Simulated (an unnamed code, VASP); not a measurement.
Two plane-wave programs on ZnS

The input POSCAR:

```
ZnS
1.0
   -3.8087369231      0.0000000000      0.0000000000
   -1.9043684615     -3.2984629317      0.0000000000
   -2.8565526923     -1.6492314659     12.4664651483
Zn S
4 4
Direct
    0.6718678037      0.6718678037      0.6562643926
   -0.0781321963     -0.0781321963      0.1562643926
   -0.1197769752     -0.1197769752      0.9062206171
    0.4635563581      0.4635563581      0.4062206171
   -0.4216930719      0.5783069281      0.8433861439
   -0.1716930719     -0.1716930719      0.3433861439
    0.2864689101      0.2864689101      0.0937288464
    0.3698022435      0.3698022435      0.5937288464
```

INCAR.step1

```
SYSTEM = ZnS
PREC = Accurate
ENCUT = 520
ISMEAR = 0
SIGMA = 0.05
LREAL = .False.
LASPH = .True.
NELM = 60
NBANDS = 46
GGA = PE
ALGO = Normal
EDIFF = 1E-4
LWAVE = .True.
LCHARG = .False.
```

INCAR.step2

```
SYSTEM = ZnS
PREC = Accurate
ENCUT = 520
EDIFF = 1E-6
ISMEAR = 0
SIGMA = 0.05
LREAL = .False.
LASPH = .True.
NELM = 60
ALGO = Normal
ISIF = 2
LWAVE = .False.
LCHARG = .False.
METAGGA = R2SCAN
LMIXTAU = .True.
NBANDS = 46
ISTART = 1
```

The input KPOINTS:

```
regular mesh
0
Gamma
  7 7 2
  0 0 0
```

Input for the unnamed code:

```yaml
crystal:
  lattice:
    - [-3.8087369231, 0.0, 0.0]
    - [-1.9043684615, -3.2984629317, 0.0]
    - [-2.8565526923, -1.6492314659, 12.4664651483]
  atoms:
    - { symbol: Zn, position: [0.6718678037, 0.6718678037, 0.6562643926] }
    - { symbol: Zn, position: [-0.0781321963, -0.0781321963, 0.1562643926] }
    - { symbol: Zn, position: [-0.1197769752, -0.1197769752, 0.9062206171] }
    - { symbol: Zn, position: [0.4635563581, 0.4635563581, 0.4062206171] }
    - { symbol: S, position: [-0.4216930719, 0.5783069281, 0.8433861439] }
    - { symbol: S, position: [-0.1716930719, -0.1716930719, 0.3433861439] }
    - { symbol: S, position: [0.2864689101, 0.2864689101, 0.0937288464] }
    - { symbol: S, position: [0.3698022435, 0.3698022435, 0.5937288464] }
basis:
  ecutwfc: 500
kpoints:
  mp_grid: { grid: [7, 7, 2] }
hamiltonian:
  xc: r2scan
scf:
  occupations: { method: gaussian, width: 0.05 }
output:
  forces: true
  stress: true
  eigenvalues: true
```

Alike in both runs: task single point; functional r2SCAN; k mesh 7 × 7 × 2; occupations gaussian, width 0.05 eV; no spin polarisation.

|  | VASP | unnamed code |
| --- | --- | --- |
| version | VASP 6.6.1 | unnamed code |
| potentials or method | VASP PAW PBE potentials, release 64 (Zn, S) | scalar-relativistic, plane waves, PAW |
| plane-wave cutoff (eV) | 520 | 500 |
| valence electrons in the cell | 72 | 72 |

```tsv
	VASP	unnamed code	unnamed code less VASP
gap on the k mesh at the Fermi level (eV)	2.01	2.01	-0.004
least direct gap on the mesh (eV)	2.01	2.01	-0.004
pressure (GPa)	-0.5	-0.6	-0.04
traceless stress, the component that is largest in VASP (GPa)	1.33	1.36	+0.024
rms of the force components (eV/Å)	0.154	0.153	-0.0015
```

VASP's potentials were made for PBE, not for r2SCAN. Atom by atom the forces differ by 0.005 eV/Å (rms over components).

Time and hardware:

- unnamed code: 22 s of wall time on 2 threads of an Arm Neoverse V2, started by `dft run input.yaml --threads 2 --pin off --max-ram 5120MiB --backend cpu --events-out ev --progress --plain --runs-dir out`.

Each run was timed once on a shared host, so it is rough. A run may also have computed things that aren't shown. The unnamed code was a development build. These times show the scale of the cost.
